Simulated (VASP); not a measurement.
**MgSe (rocksalt type): single point with PBE**

MgSe (rocksalt type):

```xyz
2
Lattice="0.0000 2.5851 2.5851 2.5851 0.0000 2.5851 2.5851 2.5851 0.0000" Properties=species:S:1:pos:R:3 pbc="T T T"
Mg    0.0000    0.0000    0.0000
Se    2.5851    2.5851    2.5851
```

```yaml
Program: VASP 6.6.1
Task: single point
Functional: PBE
Potentials_or_basis: VASP PAW PBE potentials, release 64 (Mg, Se)
Cutoff: 600 eV
k_mesh: 14 × 14 × 14
Occupations: fermi-dirac, width 0.08 eV
Spin: no spin polarisation
```

The pressure is 17.0 GPa and the band gap on the k mesh is 2.06 eV (least direct gap 3.80 eV).

Levels at points of the mesh, in eV from the valence-band top:
| k point | band 1 | band 2 | band 3 | band 4 | band 5 | band 6 | band 7 | band 8 |
| --- | --- | --- | --- | --- | --- | --- | --- | --- |
| (0.00, 0.00, 0.00) | -13.95 | 0.00 | 0.00 | 0.00 | 3.80 | 7.30 | 7.30 | 7.30 |
| (0.50, 0.00, 0.00) | -12.40 | -5.90 | -0.80 | -0.80 | 4.01 | 6.27 | 6.27 | 9.72 |
| (0.50, 0.50, 0.00) | -11.94 | -5.21 | -2.22 | -2.22 | 2.06 | 3.42 | 13.25 | 13.38 |

Wall time 67 s on 1 thread of Intel Xeon 8259CL, with other jobs on the host, peak memory 0.21 GiB.

Caveat: the cell stands under pressure. A k mesh can miss the band edges.
